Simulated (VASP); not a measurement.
# Si33C31 (a cell with a defect) in VASP: further runs, part 2 of 2

VASP 6.6.1.

## (3) Single point, PBEsol, collinear spin

Input file INCAR:

```
ALGO = Normal
EDIFF = 1E-6
ENCUT = 520
GGA = PS
GGA_COMPAT = F
ISIF = 2
ISMEAR = -1
ISPIN = 2
ISYM = -1
LASPH = T
LCHARG = T
LELF = T
LORBIT = 11
LREAL = Auto
LVHAR = T
LWAVE = F
MAGMOM = 0 0 0 0 0 0 0 0.2 0.2 0 0 0 0 0 0 0 0.2 0 0 0 0 0 0 0 0.2 0 0 0 0 0 0 0 0.2 0 0 0 0 0 0 0 0 0 0 0 0 0 0 0 0 0 0 0 0 0 0 0 0 0 0 0 0 0 0 0
NBANDS = 170
NELECT = 257.0
NELM = 200
PREC = Accurate
SIGMA = 0.05
```

Input file KPOINTS:

```
explicit points
1
Reciprocal
  0.25000000   0.25000000   0.25000000 1
```

Input file POSCAR:

```
Si33C31
1.0
    8.7137060000      0.0000000000      0.0000000000
    0.0000000000      8.7137060000      0.0000000000
    0.0000000000      0.0000000000      8.7137060000
Si C
33 31
Direct
    0.9996740000      0.9996640000      0.9994450000
    0.0024900000      0.0024760000      0.4990320000
    0.0024750000      0.4992520000      0.0022650000
    0.0005590000      0.4994380000      0.4992210000
    0.4992700000      0.0024740000      0.0022640000
    0.4994430000      0.0005700000      0.4992090000
    0.4994540000      0.4994280000      0.0003150000
    0.4822690000      0.4822160000      0.4820470000
    0.6253310000      0.6254280000      0.6251470000
    0.2504920000      0.2504840000      0.9994480000
    0.2479160000      0.2479360000      0.4989630000
    0.2477230000      0.7508440000      0.0022180000
    0.2500060000      0.7508770000      0.4990750000
    0.7508490000      0.2477370000      0.0022110000
    0.7509030000      0.2499790000      0.4990820000
    0.7509160000      0.7508840000      0.9999400000
    0.7681180000      0.7681550000      0.4817700000
    0.2505120000      0.9996610000      0.2502820000
    0.2477270000      0.0024340000      0.7506200000
    0.2479200000      0.4991930000      0.2476810000
    0.2499970000      0.4993060000      0.7506730000
    0.7508550000      0.0024230000      0.2474870000
    0.7509240000      0.0001750000      0.7506940000
    0.7509030000      0.4993180000      0.2497940000
    0.7681110000      0.4819960000      0.7678430000
    0.9996760000      0.2504850000      0.2502650000
    0.0024280000      0.2477140000      0.7506160000
    0.0024190000      0.7508340000      0.2475000000
    0.0001870000      0.7508890000      0.7506870000
    0.4991950000      0.2479200000      0.2476710000
    0.4993260000      0.2499770000      0.7506790000
    0.4993270000      0.7508730000      0.2497710000
    0.4819240000      0.7681500000      0.7679290000
    0.1253350000      0.1253270000      0.1251070000
    0.1254140000      0.1254320000      0.6250690000
    0.1254100000      0.6253140000      0.1252020000
    0.1254380000      0.6254360000      0.6252170000
    0.6252950000      0.1254410000      0.1251890000
    0.6254520000      0.1254230000      0.6252200000
    0.6254520000      0.6254300000      0.1251920000
    0.3748950000      0.3749110000      0.1251110000
    0.3696330000      0.3696400000      0.6256860000
    0.3748560000      0.8758890000      0.1253430000
    0.3695730000      0.8814600000      0.6246350000
    0.8758880000      0.3748660000      0.1253480000
    0.8814420000      0.3695930000      0.6246500000
    0.8758510000      0.8758540000      0.1250600000
    0.8811180000      0.8811230000      0.6257530000
    0.3748980000      0.1253670000      0.3746640000
    0.3748530000      0.1255740000      0.8756730000
    0.3696300000      0.6258710000      0.3694060000
    0.3695860000      0.6248770000      0.8812140000
    0.8758870000      0.1255650000      0.3746160000
    0.8758520000      0.1252990000      0.8756470000
    0.8814200000      0.6248930000      0.3693960000
    0.8811120000      0.6259770000      0.8808680000
    0.1253410000      0.3749120000      0.3746560000
    0.1255600000      0.3748580000      0.8756670000
    0.1255600000      0.8758830000      0.3746190000
    0.1252820000      0.8758630000      0.8756330000
    0.6258790000      0.3696300000      0.3694040000
    0.6248850000      0.3696150000      0.8811880000
    0.6248710000      0.8814570000      0.3693500000
    0.6259710000      0.8811080000      0.8808780000
```

Potentials or basis: VASP PAW PBE potentials, release 64 (Si, C).

Started as:

```
cat potpaw_PBE.64/Si/POTCAR potpaw_PBE.64/C/POTCAR > POTCAR
mpirun -np 1 vasp_std > vasp.out
```

OUTCAR:

```text
EDIFF = 1E-6
   ENCUT = 520
   GGA = PS
   ISIF = 2
   ISMEAR = -1
   ISPIN = 2
   ISYM = -1
   LASPH = T
   LORBIT = 11
   LREAL = Auto
   NELECT = 257.0
   NELM = 200
   PREC = Accurate

 ion  position               nearest neighbor table
   1  1.000  1.000  0.999-  60 1.88  47 1.88  54 1.88  34 1.90  22 3.06  12 3.06  19 3.06  27 3.06
                            28 3.06  14 3.06  23 3.07  29 3.07  16 3.07  10 3.09  26 3.09  18 3.09
   2  0.002  0.002  0.499-  48 1.86  35 1.87  59 1.88  53 1.88  17 2.89  11 3.02  18 3.06  26 3.06
                            27 3.06  19 3.06  15 3.08  13 3.08  28 3.10  22 3.10  23 3.10  29 3.10
   3  0.002  0.499  0.002-  56 1.86  36 1.87  45 1.88  58 1.88  25 2.89  20 3.02  26 3.06  10 3.06
                            28 3.06  12 3.06  24 3.08  21 3.08  14 3.10  27 3.10  16 3.10  29 3.10
   4  0.001  0.499  0.499-  57 1.88  46 1.88  55 1.88  37 1.90  26 3.07  11 3.07  20 3.07  24 3.08
                            15 3.08  13 3.09  21 3.09  29 3.10  25 3.10  17 3.10  28 3.10  27 3.10
   5  0.499  0.002  0.002-  64 1.86  38 1.87  43 1.88  50 1.88  33 2.89  30 3.02  18 3.06  10 3.06
                            22 3.06  14 3.06  31 3.08  32 3.08  12 3.10  19 3.10  23 3.10  16 3.10
   6  0.499  0.001  0.499-  49 1.88  63 1.88  44 1.88  39 1.90  18 3.07  30 3.07  11 3.07  13 3.08
                            32 3.08  15 3.09  31 3.09  23 3.10  17 3.10  33 3.10  19 3.10  22 3.10
   7  0.499  0.499  0.000-  41 1.88  62 1.88  52 1.88  40 1.90  10 3.07  30 3.07  20 3.07  31 3.08
                            21 3.08  32 3.09  24 3.09  16 3.10  33 3.10  25 3.10  14 3.10  12 3.10
   8  0.482  0.482  0.482-  61 1.87  42 1.87  51 1.87   9 2.16  11 2.89  30 2.89  20 2.89  15 3.10
                            31 3.10  24 3.10  21 3.10  13 3.10  32 3.10
   9  0.625  0.625  0.625-  17 2.16  25 2.16  33 2.16   8 2.16
[... 77 lines left out ...]
  63  0.625  0.881  0.369-  22 1.86  17 1.87   6 1.88  32 1.89
  64  0.626  0.881  0.881-   5 1.86  33 1.87  23 1.88  16 1.88

IMPORTANT INFORMATION: All symmetrisations will be switched off!
NOSYMM: (Re-)initialisation of all symmetry stuff for point group C_1.

----------------------------------------------------------------------------------------

                                     Primitive cell

  volume of cell :     661.6201

  direct lattice vectors                    reciprocal lattice vectors
     8.713706000  0.000000000  0.000000000     0.114761733  0.000000000  0.000000000
     0.000000000  8.713706000  0.000000000     0.000000000  0.114761733  0.000000000
     0.000000000  0.000000000  8.713706000     0.000000000  0.000000000  0.114761733

  length of vectors
     8.713706000  8.713706000  8.713706000     0.114761733  0.114761733  0.114761733

  position of ions in fractional coordinates (direct lattice)
     0.999674000  0.999664000  0.999445000
     0.002490000  0.002476000  0.499032000
     0.002475000  0.499252000  0.002265000
     0.000559000  0.499438000  0.499221000
     0.499270000  0.002474000  0.002264000
     0.499443000  0.000570000  0.499209000
[... 56 lines left out ...]
     0.624871000  0.881457000  0.369350000
     0.625971000  0.881108000  0.880878000

  ion indices of the primitive-cell ions
   primitive index   ion index
                 1           1
                 2           2
                 3           3
                 4           4
                 5           5
                 6           6
[... 56 lines left out ...]
                63          63
                64          64

----------------------------------------------------------------------------------------

 KPOINTS: explicit points

Read explicit list of k-points.

 Found      1 k-points:

 Following reciprocal coordinates:
            Coordinates               Weight
[... 37 lines left out ...]
   IMIX   =      4    mixing-type and parameters
     AMIX     =   0.40;   BMIX     =  1.00
     AMIX_MAG =   1.60;   BMIX_MAG =  1.00
  volume/ion in A,a.u.               =      10.34        69.76
  Fermi-wavevector in a.u.,A,eV,Ry     =   1.194491  2.257261 19.412919  1.426809
  Thomas-Fermi vector in A             =   2.330480
   LORBIT       =     11    0 simple, 1 ext, 2 COOP (PROOUT), +10 PAW based schemes
   GGA     = PS    functional components
   LHFCALC =     F    Hartree Fock is set to
   AEXX    =    0.0000 exact exchange contribution
   IVDW    =     0    specifies the selected vdW correction
   LEPSILON=     F    determine dielectric tensor
   LRPA    =     F    only Hartree local field effects (RPA)
 spin polarized calculation
  energy-cutoff  :      520.00
  volume of cell :      661.62
 maximum number of plane-waves:     17779
 NGX is ok and might be reduce to    64

 number of electron     256.9999967 magnetization       0.0031503

 Free energy of the ion-electron system (eV)
  ---------------------------------------------------
  ext. energy  EPLUGINS =         0.00000000
  ---------------------------------------------------
  free energy    TOTEN  =      -491.18816476 eV

  energy without entropy =     -491.10425957  energy(sigma->0) =     -491.14621217

 E-fermi :  10.1530     XC(G=0): -11.5594

 val. band max:        8.5329471061   @ k =   0.2500   0.2500   0.2500
 cond. band min:      10.1584042680   @ k =   0.2500   0.2500   0.2500
 fundamental gap:      1.6254571619
 Fermi energy:        10.1530346565

 spin component 1

 k-point     1 :       0.2500    0.2500    0.2500
  band No.  band energies     occupation
      1      -7.0023      1.00000
      2      -6.2409      1.00000
      3      -6.2408      1.00000
      4      -6.1022      1.00000
      5      -5.4698      1.00000
      6      -5.4697      1.00000
[... 132 lines left out ...]
    139      12.3457      0.00000
    140      12.4183      0.00000
 Fermi energy:        10.1530346565

 spin component 2

 k-point     1 :       0.2500    0.2500    0.2500
  band No.  band energies     occupation
      1      -7.0022      1.00000
      2      -6.2409      1.00000
      3      -6.2407      1.00000
      4      -6.1021      1.00000
      5      -5.4697      1.00000
      6      -5.4696      1.00000
[... 132 lines left out ...]
    139      12.3460      0.00000
    140      12.4185      0.00000
 [bands above 140 left out]

------------------------ aborting loop because EDIFF is reached ----------------------------------------

  FORCE on cell =-STRESS in cart. coord.  units (eV):
  Direction    XX          YY          ZZ          XY          YZ          ZX
  --------------------------------------------------------------------------------------
  -------------------------------------------------------------------------------------
  Total       34.1751162     34.1694115     34.1685787     -5.9955903     -5.9952979     -6.0487987
  in kB       82.7583596     82.7445451     82.7425285    -14.5189037    -14.5181957    -14.6477528
  external PRESSURE =      82.7484778 kB  Pullay stress =       0.0000000 kB

 VOLUME and BASIS-vectors are now :
 -----------------------------------------------------------------------------
  energy-cutoff  :      520.00
  volume of cell :      661.62
      direct lattice vectors                 reciprocal lattice vectors
     8.713706000  0.000000000  0.000000000     0.114761733  0.000000000  0.000000000
     0.000000000  8.713706000  0.000000000     0.000000000  0.114761733  0.000000000
     0.000000000  0.000000000  8.713706000     0.000000000  0.000000000  0.114761733

 POSITION                                       TOTAL-FORCE (eV/Angst)
 -----------------------------------------------------------------------------------
      8.71087      8.71078      8.70887         0.015954      0.018484      0.018718
      0.02170      0.02158      4.34842         0.015111      0.017236      0.010730
      0.02157      4.35034      0.01974         0.015081      0.014403      0.013283
      0.00487      4.35196      4.35007         0.010305      0.016716      0.014265
      4.35049      0.02156      0.01973         0.010318      0.016350      0.014662
      4.35200      0.00497      4.34996         0.014351      0.010500      0.015284
[... 56 lines left out ...]
      5.44494      7.68076      3.21841         0.000582     -0.007547      0.005655
      5.45453      7.67772      7.67571         0.018821     -0.001603     -0.000729
 -----------------------------------------------------------------------------------
    total drift:                                0.060346      0.064498      0.041933

  FREE ENERGIE OF THE ION-ELECTRON SYSTEM (eV)
  ---------------------------------------------------
  free  energy   TOTEN  =      -491.1881647600 eV

  energy  without entropy=     -491.1042595710  energy(sigma->0) =     -491.14621217

 total charge

# of ion       s       p       d       tot
------------------------------------------
    1        0.711   0.982   0.000   1.693
    2        0.713   0.992   0.000   1.704
    3        0.713   0.992   0.000   1.704
    4        0.709   0.973   0.000   1.683
    5        0.713   0.992   0.000   1.704
    6        0.709   0.973   0.000   1.683
[... 56 lines left out ...]
   63        0.837   1.714   0.000   2.550
   64        0.838   1.710   0.000   2.548
--------------------------------------------------
tot         49.508  85.902   0.000 135.410

 magnetization (x)

# of ion       s       p       d       tot
------------------------------------------
    1        0.000   0.000   0.000   0.000
    2        0.000   0.000   0.000   0.000
    3        0.000   0.000   0.000   0.000
    4        0.000   0.000   0.000   0.000
    5        0.000   0.000   0.000   0.000
    6        0.000   0.000   0.000   0.000
[... 56 lines left out ...]
   63        0.000  -0.000   0.000  -0.000
   64        0.000  -0.000   0.000  -0.000
--------------------------------------------------
tot          0.000   0.000   0.000   0.000
```

Run time: 7.1 min. Hardware: 1 thread of Intel Xeon 6975P-C (Granite Rapids), shared host; peak memory 0.99 GiB.

What came out:

- Free energy: -491.1882 eV
- Largest force: 0.035 eV/Å
- Net moment: 0.00 μB per cell
- Valence electrons inside the program's atomic spheres: Si 1.69, 1.70, 1.68, 1.76, 2.03 (each value once); C 2.53, 2.57, 2.54, 2.55 (each value once)

Forces in eV/Å, atoms in the order of the input:
```
Si   0.016  0.018  0.019
Si   0.015  0.017  0.011
Si   0.015  0.014  0.013
Si   0.010  0.017  0.014
Si   0.010  0.016  0.015
Si   0.014  0.011  0.015
Si   0.014  0.019  0.012
Si   0.009  0.019  0.011
Si   0.000 -0.002  0.000
Si  -0.018 -0.015  0.018
Si  -0.018 -0.019  0.012
Si  -0.020 -0.015  0.017
Si  -0.018 -0.011  0.017
Si  -0.017 -0.017  0.017
Si  -0.015 -0.013  0.016
Si  -0.018 -0.013  0.016
Si  -0.017 -0.016  0.012
Si  -0.021  0.020 -0.019
Si  -0.022  0.020 -0.016
Si  -0.020  0.012 -0.017
Si  -0.017  0.017 -0.012
Si  -0.018  0.022 -0.020
Si  -0.018  0.016 -0.016
Si  -0.014  0.016 -0.018
Si  -0.017  0.016 -0.012
Si   0.018 -0.017 -0.018
Si   0.018 -0.017 -0.013
Si   0.018 -0.013 -0.018
Si   0.015 -0.012 -0.018
Si   0.009 -0.017 -0.016
Si   0.014 -0.013 -0.014
Si   0.015 -0.011 -0.017
Si   0.019 -0.017 -0.020
C    0.004  0.002  0.004
C    0.006  0.003  0.004
C    0.004  0.002  0.003
C    0.006  0.005  0.004
C    0.008  0.001  0.003
C    0.006  0.005  0.004
C    0.006  0.005  0.006
C   -0.005 -0.008  0.006
C    0.002 -0.004 -0.002
C   -0.003 -0.003  0.001
C    0.009 -0.008 -0.003
C    0.000 -0.007  0.001
C   -0.007  0.006 -0.005
C   -0.007 -0.010  0.001
C    0.000 -0.003  0.018
C   -0.004  0.005 -0.004
C   -0.002 -0.004 -0.002
C    0.003 -0.002  0.003
C    0.004 -0.002 -0.001
C    0.000 -0.002 -0.001
C   -0.005  0.003 -0.008
C   -0.003 -0.002  0.004
C   -0.001  0.013 -0.002
C    0.006 -0.006 -0.004
C    0.000 -0.006 -0.001
C    0.001 -0.003 -0.001
C    0.006 -0.008 -0.007
C    0.002 -0.003  0.003
C    0.001  0.002 -0.003
C    0.001 -0.008  0.006
C    0.019 -0.002 -0.001
```

Levels at points of the mesh, in eV from the Fermi level:
Spin up:
```
           k point  band 126  band 127  band 128  band 129  band 130  band 131
(0.25, 0.25, 0.25)     -2.17     -1.62     -1.62      0.01      0.21      0.21
```
Spin down:
| k point | band 124 | band 125 | band 126 | band 127 | band 128 | band 129 | band 130 | band 131 | band 132 | band 133 |
| --- | --- | --- | --- | --- | --- | --- | --- | --- | --- | --- |
| (0.25, 0.25, 0.25) | -2.39 | -2.39 | -2.17 | -1.62 | -1.62 | 0.01 | 0.21 | 0.21 | 1.41 | 1.42 |

Caveat: the cell carries a net charge on a neutralising background, which shifts energy and pressure; the cell is charged against a uniform background, so pressure and absolute levels hang on convention; the PAW data sets were made with another functional, which shifts forces and pressure a little.
